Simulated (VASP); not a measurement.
Input of a VASP 6.6.1 run:

File INCAR:

```
SYSTEM = WSe2
PREC     = Accurate       ! precision mode
ENCUT    = 400            ! plane-wave cutoff, eV
EDIFF    = 1E-6           ! SCF threshold, eV
ISMEAR   = 0              ! smearing method
SIGMA    = 0.03           ! smearing width, eV
LREAL    = .False.        ! projectors in reciprocal space
LASPH    = .True.         ! aspherical terms in the spheres
NELM     = 120            ! most SCF steps
ALGO     = Normal         ! electronic algorithm
ISIF     = 2              ! what is computed and relaxed
LWAVE    = .False.        ! write WAVECAR
LCHARG   = .True.         ! write CHGCAR
LDIPOL   = .True.       
IDIPOL   = 3            
DIPOL    = 0.5 0.5 0.284
LELF     = .True.         ! ELF
LVHAR    = .True.       
LVACPOTAV= .True.       
NBANDS   = 20             ! bands
GGA_COMPAT= .False.      
NELMDL   = -8
```

File KPOINTS:

```
Automatic mesh
0
Gamma
  12 12 1
  0 0 0
```

The input POSCAR:

```
WSe2
1.0
    3.2472423104      0.0000000000      0.0000000000
   -1.6236211552      2.8121943330      0.0000000000
    0.0000000000      0.0000000000     30.5199999966
Se W
2 1
Direct
    0.6666666667      0.3333333333      0.2298528284
    0.6666666667      0.3333333333      0.3389545111
    0.3333333333      0.6666666667      0.2844036698
```

Potentials or basis: VASP PAW LDA potentials, release 64 (Se, W_sv).

Launch:

```bash
$ cat potpaw_LDA.64/Se/POTCAR potpaw_LDA.64/W_sv/POTCAR > POTCAR
$ mpirun -np 1 vasp_std > vasp.out
```

**Question.** What does it give for the band gap on the k mesh?

**Answer.** 1.70 eV (least direct gap 1.75 eV).

**Question.** Estimate the largest force.

**Answer.** 0.105 eV/Å.

Forces on the atoms (eV/Å):
```
Se   0.000  0.000 -0.105
Se   0.000  0.000  0.105
W    0.000  0.000  0.000
```

Caveat: spin-orbit coupling is left out, which moves the levels of the heavy elements.

Cost: the LDA single point behind this (3 atoms in its input) took 2.1 min (wall time) on one MPI rank of Intel Xeon (Emerald Rapids). The host was shared, so the time is rough.
